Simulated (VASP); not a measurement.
Crystal: Be7S.

```
CELL_PARAMETERS angstrom
-2.63086 2.63086 3.26107
2.63086 -2.63086 3.26107
2.63086 2.63086 -3.26107
ATOMIC_POSITIONS crystal
Be 0.75000 0.25000 0.50000
Be 0.00939 0.50939 0.01878
Be 0.49061 0.99061 0.98122
Be 0.49061 0.50939 0.50000
Be 0.00939 0.99061 0.50000
Be 0.32889 0.32889 0.00000
Be 0.67111 0.67111 0.00000
S 0.25000 0.75000 0.50000
```

The cell was generated, and may not be a known phase.

* Program: VASP 6.6.1
* Task: relaxation of cell and atoms
* Functional: PBE
* Potentials or basis: VASP PAW PBE potentials, release 64 (Be, S)
* Cutoff: 600 eV
* k mesh: 4 × 4 × 4
* Occupations: gaussian, width 0.2 eV
* Spin: no spin polarisation

At the start: pressure 22.5 GPa; volume 11.29 Å³/atom.

How do energy, volume and symmetry change on relaxing?

Over 8 steps the energy falls by 247.4 meV/atom and the volume is 13.46 Å³/atom (+19.3 %); space group I-4m2 (No. 119, to 0.1 Å) before and after.

Step by step:
| step | energy change (eV) | largest force (eV/Å) | pressure (GPa) | volume (Å³) |
| --- | --- | --- | --- | --- |
| 1 | 0.0000 | 2.1793 | 22.51 | 90.29 |
| 2 | -1.8683 | 0.5637 | -2.32 | 112.25 |
| 3 | -1.9190 | 0.3762 | 0.23 | 108.11 |
| 4 | -1.9193 | 0.3975 | -0.03 | 108.49 |
| 5 | -1.9572 | 0.2547 | -0.37 | 108.69 |
| 6 | -1.9736 | 0.1642 | -0.67 | 108.94 |
| 7 | -1.9792 | 0.0907 | -0.08 | 107.90 |
| 8 | -1.9794 | 0.0747 | 0.05 | 107.67 |

Final structure:
```
Be S
1.0
    -2.89220    2.89220    3.21808
     2.89220   -2.89220    3.21808
     2.89220    2.89220   -3.21808
Be S
7 1
Cartesian
  0.0000 2.8922 1.6090
  1.4654 -1.4268 1.6090
  4.3190 1.4268 1.6090
  1.4654 1.4268 1.6090
  4.3190 -1.4268 1.6090
  0.0000 0.0000 2.2177
  0.0000 0.0000 4.2184
  2.8922 0.0000 1.6090
```

Caveat: the k points lie up to 0.37 Å⁻¹ apart in the final cell, too coarse for converged energies and pressures of a metal; the volume moved by over 15 % at a fixed basis, so the end points are rough; the relaxation stopped at a loose force limit of 0.08 eV/Å, so its end isn't a converged minimum.

Timing: the PBE cell relaxation behind this (8 atoms in its input) took 2.6 min (wall time) on one MPI rank of Intel Xeon 8481C. Launch command: `mpirun -np 1 vasp_std > vasp.out`. The host was shared with other jobs.
